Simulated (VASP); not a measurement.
Input of a VASP 6.6.1 run:

INCAR

```
SYSTEM = HfSi
PREC = Accurate ; ENCUT = 600
EDIFF = 1E-6 ; ISMEAR = 0
SIGMA = 0.1 ; LREAL = .FALSE.
LASPH = .TRUE. ; NELM = 80
ALGO = Fast ; ISIF = 4
LWAVE = .FALSE. ; LCHARG = .FALSE.
GGA = PS ; IBRION = 2
NSW = 50 ; EDIFFG = -0.01
```

File KPOINTS:

```
Automatic mesh
0
G
  6 10 8
  0 0 0
```

Contents of POSCAR:

```
HfSi
1.0
    6.6778723405      0.0000000000      0.0000000000
    0.0000000000      3.6811834385      0.0000000000
    0.0000000000      0.0000000000      5.1014922786
Hf Si
4 4
Direct
    0.1752265214      0.2500000000      0.1261005889
    0.3247734786      0.7500000000      0.6261005889
    0.6752265214      0.2500000000      0.3738994111
    0.8247734786      0.7500000000      0.8738994111
    0.0430202350      0.2500000000      0.6397340021
    0.4569797650      0.7500000000      0.1397340021
    0.5430202350      0.2500000000      0.8602659979
    0.9569797650      0.7500000000      0.3602659979
```

Potentials or basis: VASP PAW PBE potentials, release 64 (Hf_pv, Si).

Command:

```console
$ cat potpaw_PBE.64/Hf_pv/POTCAR potpaw_PBE.64/Si/POTCAR > POTCAR
$ mpirun -np 1 vasp_std > vasp.out
```

Q: Estimate the band gap on the k mesh.

A: Zero (bands 28 and 29 overlap by 0.42 eV).

Final structure:
```xyz
8
Lattice="6.6723 0.0000 0.0000 0.0000 3.6807 0.0000 0.0000 0.0000 5.1064" Properties=species:S:1:pos:R:3 pbc="T T T"
Hf    1.1670    0.9202    0.6417
Hf    2.1692    2.7605    3.1949
Hf    4.5031    0.9202    1.9115
Hf    5.5054    2.7605    4.4647
Si    0.2861    0.9202    3.2643
Si    3.0500    2.7605    0.7111
Si    3.6223    0.9202    4.3954
Si    6.3862    2.7605    1.8421
```

Caveat: spin-orbit coupling is left out, which moves the levels of the heavy elements.

Time and hardware: the PBEsol cell relaxation behind this (8 atoms in its input) needed 24 min on one MPI rank of virtual AMD Turin. The host was shared, so the time is rough.
